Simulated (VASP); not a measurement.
# Be4TeSe3 (I-42m) in VASP: further runs

Runs on Be4TeSe3. Level: PBE. Tasks: single point.

All numbers are computed with VASP 6.6.1; they aren't measurements. Logs are shortened: lines on timing, memory, paths and dates and some standing lists are left out, and cuts for length are marked.

## 1. The cell of the first run

Symmetry: I-42m, No. 121, tetragonal system. Conventional cell: a = 5.304 Å, b = 5.304 Å, c = 10.593 Å, α = 90.00°, β = 90.00°, γ = 90.00°. Be (site symmetry m) has 3 Se at 2.25 to 2.27 Å and 1 Te at 2.41 Å within 3.0 Å. Te (site symmetry -42m) has 4 Be at 2.41 Å within 3.2 Å. Within 3.0 Å of Se (site symmetry -4) lie 4 Be at 2.27 Å. Within 3.0 Å of Se (site symmetry -42m) lie 4 Be at 2.25 Å.

## 2. Single point, PBE

Contents of INCAR:

```
SYSTEM = Be4TeSe3
ALGO     = Normal         ! electronic algorithm
EDIFF    = 1E-6           ! SCF threshold, eV
ENCUT    = 600            ! plane-wave cutoff, eV
GGA      = PE             ! functional
GGA_COMPAT= .FALSE.      
ISIF     = 2              ! what is computed and relaxed
ISMEAR   = 0              ! smearing method
LASPH    = .TRUE.         ! aspherical terms in the spheres
LCHARG   = .FALSE.        ! write CHGCAR
LREAL    = .FALSE.        ! projectors in reciprocal space
LWAVE    = .FALSE.        ! write WAVECAR
NBANDS   = 26             ! bands
NELM     = 120            ! most SCF steps
PREC     = Accurate       ! precision mode
SIGMA    = 0.01           ! smearing width, eV
```

Contents of KPOINTS:

```
k-points
0
G
  8 8 8
  0 0 0
```

Contents of POSCAR:

```
Be4TeSe3
1.0
   -2.6520736177      2.6520736177      5.2967070395
    2.6520736177     -2.6520736177      5.2967070395
    2.6520736177      2.6520736177     -5.2967070395
Be Te Se
4 1 3
Direct
    0.8666733670      0.3932174963      0.0000000000
    0.3932174963      0.8666733670      0.0000000000
    0.1333266330      0.1333266330      0.5265441293
    0.6067825037      0.6067825037      0.4734558707
    0.0000000000      0.0000000000      0.0000000000
    0.2500000000      0.7500000000      0.5000000000
    0.7500000000      0.2500000000      0.5000000000
    0.5000000000      0.5000000000      0.0000000000
```

Potentials or basis: VASP PAW PBE potentials, release 64 (Be, Te, Se).

Started as:

```
$ cat potpaw_PBE.64/Be/POTCAR potpaw_PBE.64/Te/POTCAR potpaw_PBE.64/Se/POTCAR > POTCAR
$ mpirun -np 1 vasp_std > vasp.out
```

OUTCAR:

```text
SYSTEM = Be4TeSe3
   EDIFF = 1E-6
   ENCUT = 600
   GGA = PE
   ISIF = 2
   ISMEAR = 0
   LASPH = .TRUE.
   LREAL = .FALSE.
   NELM = 120
   PREC = Accurate

 ion  position               nearest neighbor table
   1  0.867  0.393  0.000-   8 2.25   6 2.27   7 2.27   5 2.41
   2  0.393  0.867  0.000-   8 2.25   7 2.27   6 2.27   5 2.41
   3  0.133  0.133  0.527-   8 2.25   7 2.27   6 2.27   5 2.41
   4  0.607  0.607  0.473-   8 2.25   7 2.27   6 2.27   5 2.41
   5  0.000  0.000  0.000-   3 2.41   1 2.41   2 2.41   4 2.41
   6  0.250  0.750  0.500-   4 2.27   1 2.27   2 2.27   3 2.27
   7  0.750  0.250  0.500-   4 2.27   2 2.27   1 2.27   3 2.27
   8  0.500  0.500  0.000-   1 2.25   2 2.25   3 2.25   4 2.25

  LATTYP: Found a body centered tetragonal cell.
 ALAT       =     5.3041472354
 C/A-ratio  =     1.9971945741

  Lattice vectors:

 A1 = (  -2.6520736177,   2.6520736177,   5.2967070395)
 A2 = (   2.6520736177,  -2.6520736177,   5.2967070395)
 A3 = (   2.6520736177,   2.6520736177,  -5.2967070395)

Analysis of symmetry for initial positions (statically):
=====================================================================
 Subroutine PRICEL returns:
 Original cell was already a primitive cell.

 Routine SETGRP: Setting up the symmetry group for a
 body centered tetragonal supercell.

 Subroutine GETGRP returns: Found  8 space group operations
 (whereof  8 operations were pure point group operations)
 out of a pool of 16 trial point group operations.

The static configuration has the point symmetry D_2d.

Analysis of symmetry for dynamics (positions and initial velocities):
=====================================================================
 Subroutine PRICEL returns:
 Original cell was already a primitive cell.

 Routine SETGRP: Setting up the symmetry group for a
 body centered tetragonal supercell.

 Subroutine GETGRP returns: Found  8 space group operations
 (whereof  8 operations were pure point group operations)
 out of a pool of 16 trial point group operations.

The dynamic configuration has the point symmetry D_2d.

 Subroutine INISYM returns: Found  8 space group operations
 (whereof  8 operations are pure point group operations),
 and found     1 'primitive' translations

----------------------------------------------------------------------------------------

                                     Primitive cell

  volume of cell :     149.0174

  direct lattice vectors                    reciprocal lattice vectors
    -2.652073618  2.652073618  5.296707040     0.000000000  0.188531720  0.094398274
     2.652073618 -2.652073618  5.296707040     0.188531720  0.000000000  0.094398274
     2.652073618  2.652073618 -5.296707040     0.188531720  0.188531720  0.000000000

  length of vectors
     6.490153651  6.490153651  6.490153651     0.210844121  0.210844121  0.266624115

  position of ions in fractional coordinates (direct lattice)
     0.866673367  0.393217496  0.000000000
     0.393217496  0.866673367  0.000000000
     0.133326633  0.133326633  0.526544129
     0.606782504  0.606782504  0.473455871
     0.000000000  0.000000000  0.000000000
     0.250000000  0.750000000  0.500000000
     0.750000000  0.250000000  0.500000000
     0.500000000  0.500000000  0.000000000

  ion indices of the primitive-cell ions
   primitive index   ion index
                 1           1
                 2           2
                 3           3
                 4           4
                 5           5
                 6           6
                 7           7
                 8           8

----------------------------------------------------------------------------------------

 KPOINTS: k-points

Automatic generation of k-mesh.
 Grid dimensions read from file:
 generate k-points for:    8    8    8

 Generating k-lattice:

  Cartesian coordinates                     Fractional coordinates (reciprocal lattice)
     0.000000000  0.023566465  0.011799784     0.125000000 -0.000000000  0.000000000
     0.023566465  0.000000000  0.011799784    -0.000000000  0.125000000  0.000000000
     0.023566465  0.023566465  0.000000000     0.000000000  0.000000000  0.125000000

  Length of vectors
     0.026355515  0.026355515  0.033328014

  Shift w.r.t. Gamma in fractional coordinates (k-lattice)
     0.000000000  0.000000000  0.000000000

 Subroutine IBZKPT returns following result:
 ===========================================

 Found     59 irreducible k-points:

 Following reciprocal coordinates:
            Coordinates               Weight
  0.000000  0.000000  0.000000      1.000000
  0.125000 -0.000000  0.000000      8.000000
  0.250000 -0.000000  0.000000      8.000000
  0.375000  0.000000  0.000000      8.000000
  0.500000 -0.000000  0.000000      4.000000
  0.125000  0.125000  0.000000      8.000000
[... 16 lines left out ...]
  0.250000  0.125000  0.125000     16.000000
  0.375000  0.125000  0.125000      8.000000
 [... further k-points ...]
   k-points           NKPTS =     59   k-points in BZ     NKDIM =     59   number of bands    NBANDS=     26
   number of dos      NEDOS =    301   number of ions     NIONS =      8
   total plane-waves  NPLWV = 157464
   dimension x,y,z NGX =    54 NGY =   54 NGZ =   54
   dimension x,y,z NGXF=   108 NGYF=  108 NGZF=  108
   ions per type =               4   1   3
   NGX,Y,Z   is equivalent  to a cutoff of  13.83, 13.83, 13.83 a.u.
   NGXF,Y,Z  is equivalent  to a cutoff of  27.66, 27.66, 27.66 a.u.
 SYSTEM =  Be4TeSe3
   PREC   = accura    normal or accurate (medium, high low for compatibility)
   ISTART =      0    job   : 0-new  1-cont  2-samecut
   ICHARG =      2    charge: 1-file 2-atom 10-const
   ISPIN  =      1    spin polarized calculation?
   LNONCOLLINEAR =      F non collinear calculations
   LSORBIT =      F    spin-orbit coupling
   LASPH  =      T    aspherical Exc in radial PAW
   ENCUT  =  600.0 eV  44.10 Ry    6.64 a.u.  12.96 12.96 12.96*2*pi/ulx,y,z
   NELM   =    120;   NELMIN=  2; NELMDL= -5     # of ELM steps
   EDIFF  = 0.1E-05   stopping-criterion for ELM
   LREAL  =      F    real-space projection
   EDIFFG = 0.1E-04   stopping-criterion for IOM
   NSW    =      0    number of steps for IOM
   IBRION =     -1    ionic relax: 0-MD 1-quasi-New 2-CG
   NFREE  =      0    steps in history (QN), initial steepest desc. (CG)
   ISIF   =      2    stress and relaxation
   ISYM   =      2    0-nonsym 1-usesym 2-fastsym
   POTIM  = 0.5000    time-step for ionic-motion
   TEBEG  =    0.0;   TEEND  =   0.0 temperature during run
   PSTRESS=    0.0 pullay stress
   NELECT =      32.0000    total number of electrons
   NUPDOWN=      -1.0000    fix difference up-down
   EMIN   =  10.00;   EMAX   =-10.00  energy-range for DOS
   EFERMI =   0.00;   METHOD = LEGACY
   ISMEAR =     0;   SIGMA  =   0.01  broadening in eV -4-tet -1-fermi 0-gaus
   EFERMI_NEDOS =   21; number of points for ismear=-14 and -15
   IALGO  =     38    algorithm
   IMIX   =      4    mixing-type and parameters
     AMIX     =   0.40;   BMIX     =  1.00
     AMIX_MAG =   1.60;   BMIX_MAG =  1.00
  volume/ion in A,a.u.               =      18.63       125.70
  Fermi-wavevector in a.u.,A,eV,Ry     =   0.980345  1.852584 13.076248  0.961077
  Thomas-Fermi vector in A             =   2.111268
   LORBIT       =      0    0 simple, 1 ext, 2 COOP (PROOUT), +10 PAW based schemes
   GGA     = PE    functional components
   LHFCALC =     F    Hartree Fock is set to
   AEXX    =    0.0000 exact exchange contribution
   IVDW    =     0    specifies the selected vdW correction
   LEPSILON=     F    determine dielectric tensor
   LRPA    =     F    only Hartree local field effects (RPA)
 non-spin polarized calculation
 Gauss-broadening in eV      SIGMA  =   0.01
  energy-cutoff  :      600.00
  volume of cell :      149.02
 maximum number of plane-waves:      5005
 NGX is ok and might be reduce to    54

 number of electron      32.0000000 magnetization

 Free energy of the ion-electron system (eV)
  ---------------------------------------------------
  ext. energy  EPLUGINS =         0.00000000
  ---------------------------------------------------
  free energy    TOTEN  =       -34.00854416 eV

  energy without entropy =      -34.00854416  energy(sigma->0) =      -34.00854416

 E-fermi :   3.8323     XC(G=0):  -9.2646

 val. band max:        3.7629750119   @ k =   0.0000   0.0000   0.0000
 cond. band min:       6.0872046269   @ k =   0.0000   0.0000   0.0000
 fundamental gap:      2.3242296150
 Fermi energy:         3.8322659464

 k-point     1 :       0.0000    0.0000    0.0000
  band No.  band energies     occupation
      1      -9.7920      2.00000
      2      -8.4548      2.00000
      3      -8.4035      2.00000
      4      -6.4049      2.00000
      5      -1.2985      2.00000
      6      -0.6929      2.00000
[... 18 lines left out ...]
     25      10.2572      0.00000
     26      10.4575      0.00000

 k-point     2 :       0.1250   -0.0000    0.0000
  band No.  band energies     occupation
      1      -9.7385      2.00000
      2      -8.4773      2.00000
      3      -8.4388      2.00000
      4      -6.4472      2.00000
      5      -1.2124      2.00000
      6      -0.7962      2.00000
[... 18 lines left out ...]
     25       9.9822      0.00000
     26      10.3609      0.00000

 k-point     3 :       0.2500   -0.0000    0.0000
  band No.  band energies     occupation
      1      -9.5862      2.00000
      2      -8.5731      2.00000
      3      -8.5053      2.00000
      4      -6.5551      2.00000
      5      -1.0447      2.00000
      6      -0.8294      2.00000
[... 572 lines left out ...]
 k-point    23 :       0.2500    0.1250    0.1250
  band No.  band energies     occupation
      1      -9.2425      2.00000
      2      -8.7524      2.00000
      3      -8.6271      2.00000
      4      -6.6993      2.00000
      5      -1.4385      2.00000
      6      -1.2174      2.00000
[... 18 lines left out ...]
     25      10.5233      0.00000
     26      10.7287      0.00000

 k-point    24 :       0.3750    0.1250    0.1250
  band No.  band energies     occupation
      1      -9.0908      2.00000
      2      -8.8810      2.00000
      3      -8.6429      2.00000
      4      -6.7373      2.00000
      5      -1.4240      2.00000
      6      -1.3448      2.00000
[... 18 lines left out ...]
     25      10.1173      0.00000
     26      10.3117      0.00000

 [... further k-points ...]
[... 5 lines left out ...]
  --------------------------------------------------------------------------------------
  -------------------------------------------------------------------------------------
  Total        0.1545095      0.1545095      0.1540349      0.0000000      0.0000000      0.0000000
  in kB        1.6612258      1.6612258      1.6561233      0.0000000      0.0000000      0.0000000
  external PRESSURE =       1.6595250 kB  Pullay stress =       0.0000000 kB

 VOLUME and BASIS-vectors are now :
 -----------------------------------------------------------------------------
  energy-cutoff  :      600.00
  volume of cell :      149.02
      direct lattice vectors                 reciprocal lattice vectors
    -2.652073618  2.652073618  5.296707040     0.000000000  0.188531720  0.094398274
     2.652073618 -2.652073618  5.296707040     0.188531720  0.000000000  0.094398274
     2.652073618  2.652073618 -5.296707040     0.188531720  0.188531720  0.000000000

 POSITION                                       TOTAL-FORCE (eV/Angst)
 -----------------------------------------------------------------------------------
     -1.25564      1.25564      6.67327         0.003891     -0.003891      0.004993
      1.25564     -1.25564      6.67327        -0.003891      0.003891      0.004993
      1.39643      1.39643     -1.37657         0.003891      0.003891     -0.004993
      1.25564      1.25564      3.92014        -0.003891     -0.003891     -0.004993
      0.00000      0.00000      0.00000         0.000000      0.000000     -0.000000
      2.65207      0.00000      2.64835         0.000000      0.000000     -0.000000
      0.00000      2.65207      2.64835        -0.000000      0.000000     -0.000000
      0.00000      0.00000      5.29671         0.000000      0.000000     -0.000000
 -----------------------------------------------------------------------------------
    total drift:                               -0.000001     -0.000001     -0.000002

  FREE ENERGIE OF THE ION-ELECTRON SYSTEM (eV)
  ---------------------------------------------------
  free  energy   TOTEN  =       -34.0085441637 eV

  energy  without entropy=      -34.0085441637  energy(sigma->0) =      -34.00854416
```

Run time: 9.6 min. Hardware: 1 thread of Oxide Virtual Turin-like, shared host; peak memory 0.53 GiB.

Results:

| Quantity | Value |
| --- | --- |
| Free energy | -34.0085 eV |
| Pressure | 0.2 GPa |
| Largest force | 0.007 eV/Å |
| Band gap on the k mesh | 2.32 eV |

Forces on the atoms (eV/Å):
```
Be   0.004 -0.004  0.005
Be  -0.004  0.004  0.005
Be   0.004  0.004 -0.005
Be  -0.004 -0.004 -0.005
Te   0.000  0.000  0.000
Se   0.000  0.000  0.000
Se   0.000  0.000  0.000
Se   0.000  0.000  0.000
```

Caveat: spin-orbit coupling is left out, which moves the levels of the heavy elements. A k mesh can miss the band edges.

## 3. Single point, PBE

Contents of INCAR:

```
SYSTEM = Be4TeSe3
ALGO = Normal ; EDIFF = 1E-6
ENCUT = 600 ; GGA = PE
GGA_COMPAT = .False. ; ISIF = 2
ISMEAR = 0 ; LASPH = .True.
LCHARG = .False. ; LREAL = .False.
LWAVE = .False. ; NBANDS = 26
NELM = 120 ; PREC = Accurate
SIGMA = 0.02
```

Contents of KPOINTS:

```
k-points
0
Gamma
  8 8 8
  0 0 0
```

Contents of POSCAR:

```
Be4TeSe3
1.0
   -2.6514627328      2.6514627328      5.2982261635
    2.6514627328     -2.6514627328      5.2982261635
    2.6514627328      2.6514627328     -5.2982261635
Be Te Se
4 1 3
Direct
    0.8666815534      0.3931218314      0.0000000000
    0.3931218314      0.8666815534      0.0000000000
    0.1333184466      0.1333184466      0.5264402780
    0.6068781686      0.6068781686      0.4735597220
    0.0000000000      0.0000000000      0.0000000000
    0.2500000000      0.7500000000      0.5000000000
    0.7500000000      0.2500000000      0.5000000000
    0.5000000000      0.5000000000      0.0000000000
```

Potentials or basis: VASP PAW PBE potentials, release 64 (Be, Te, Se).

Started as:

```
$ cat potpaw_PBE.64/Be/POTCAR potpaw_PBE.64/Te/POTCAR potpaw_PBE.64/Se/POTCAR > POTCAR
$ mpirun -np 1 vasp_std > vasp.out
```

Run time: 11 min. Hardware: 1 thread of Oxide Virtual Turin-like, shared host; peak memory 0.52 GiB.

Results (log left out):

```yaml
Free_energy: -34.0085 eV
Pressure: 0.2 GPa
Largest_force: 0.014 eV/Å
Band_gap_on_the_k_mesh: 2.33 eV
```

Forces in eV/Å, atoms in the order of the input:
```
Be   0.006 -0.006  0.010
Be  -0.006  0.006  0.010
Be   0.006  0.006 -0.010
Be  -0.006 -0.006 -0.010
Te   0.000  0.000  0.000
Se   0.000  0.000  0.000
Se   0.000  0.000  0.000
Se   0.000  0.000  0.000
```

Levels at points of the mesh, in eV from the valence-band top:
```
           k point  band 13  band 14  band 15  band 16  band 17  band 18  band 19  band 20
(0.00, 0.00, 0.00)    -2.64    -0.02     0.00     0.00     2.33     3.70     4.05     4.60
(0.50, 0.00, 0.00)    -1.92    -1.90    -1.51    -0.84     4.19     4.58     4.90     4.91
(0.50, 0.50, 0.00)    -1.40    -0.98    -0.72    -0.57     3.58     3.99     4.45     4.86
(0.50, 0.50, 0.50)    -1.97    -1.97    -1.22    -1.22     2.35     2.48     3.24     3.56
```

Caveat: spin-orbit coupling is left out, which moves the levels of the heavy elements. A k mesh can miss the band edges.

[end of part 1 of 2]
